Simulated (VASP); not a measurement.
A run of VASP 6.6.1 is set up as follows.

INCAR

```
PREC = Accurate
ENCUT = 500
EDIFF = 1E-7
ISMEAR = 0
SIGMA = 0.15
LREAL = F
LASPH = T
NELM = 120
ALGO = Normal
ISIF = 3
LWAVE = F
LCHARG = F
GGA = PE
IBRION = 2
NSW = 36
EDIFFG = -0.08
GGA_COMPAT = F
NELMIN = 4
```

File KPOINTS:

```
Automatic mesh
0
Gamma
  3 3 3
```

File POSCAR:

```
SnBrCl3
1.0
    5.0408454500      0.0000000000      0.0000000000
    0.0000000000      5.0408454500      0.0000000000
    0.0000000000      0.0000000000      5.0232557500
Sn Br Cl
1 1 3
Direct
    0.5000000000      0.5000000000      0.0000000000
    0.0000000000      0.0000000000      0.5000000000
    0.5000000000      0.5000000000      0.5000000000
    0.5000000000      0.0000000000      0.0000000000
    0.0000000000      0.5000000000      0.0000000000
```

Potentials or basis: VASP PAW PBE potentials, release 64 (Sn_d, Br, Cl).

Launch:

```sh
$ cat potpaw_PBE.64/Sn_d/POTCAR potpaw_PBE.64/Br/POTCAR potpaw_PBE.64/Cl/POTCAR > POTCAR
$ mpirun -np 1 vasp_std > vasp.out
```

(1) Estimate the relaxed volume.

(2) Estimate the relaxed cell.

(3) Predict the band gap on the k mesh.

## Answers

(1) 29.18 Å³/atom.

(2) a = 5.266 Å, b = 5.266 Å, c = 5.262 Å, α = 90.00°, β = 90.00°, γ = 90.00°.

(3) zero (bands 21 and 22 overlap by 0.14 eV).

Caveat: the k points lie up to 0.40 Å⁻¹ apart in the final cell; semilocal functionals underestimate gaps, and a narrow one can read as zero; spin-orbit coupling is left out, which moves the levels of the heavy elements.

Cost: the PBE cell relaxation behind this (5 atoms in its input) took 85 s on one MPI rank of Intel Xeon 8481C. The host was shared with other jobs, which can slow a run.
